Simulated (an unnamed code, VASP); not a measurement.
**Ag: VASP beside the unnamed code**

```
CELL_PARAMETERS angstrom
-1.65565 1.65565 1.65565
1.65565 -1.65565 1.65565
1.65565 1.65565 -1.65565
ATOMIC_POSITIONS crystal
Ag 0.00000 0.00000 0.00000
```

Alike in both runs: task single point; functional PBE0; k mesh 6 × 6 × 6; occupations fermi-dirac, width 0.05 eV; no spin polarisation.

|  | VASP | unnamed code |
| --- | --- | --- |
| version | VASP 6.6.1 | unnamed code |
| potentials or method | VASP PAW PBE potentials, release 64 (Ag) | unnamed-code PAW |
| plane-wave cutoff (eV) | 520 | 420 |
| valence electrons in the cell | 11 | 19 |

|  | VASP | unnamed code | unnamed code less VASP |
| --- | --- | --- | --- |
| gap on the k mesh at the Fermi level (eV) | none | none | - |
| pressure (GPa) | -1.4 | -1.3 | +0.13 |

A gap of «none» marks a metal or a gap that the smearing closes. VASP's potentials hold 11 valence electrons a cell and the unnamed code's 19, so a difference there can come from the potentials and not from the codes.

The k mesh is coarse, so the values compare programs but aren't converged.

How long it took:

- unnamed code: 8.3 s of wall time on 1 NVIDIA H100 GPU, with 2 threads of an AMD EPYC 7R13 (Zen 3).

Each time is that of a single run on a shared host, so it is rough. A run may also have computed things that aren't shown. The unnamed code was a development build. These times show the scale of the cost.
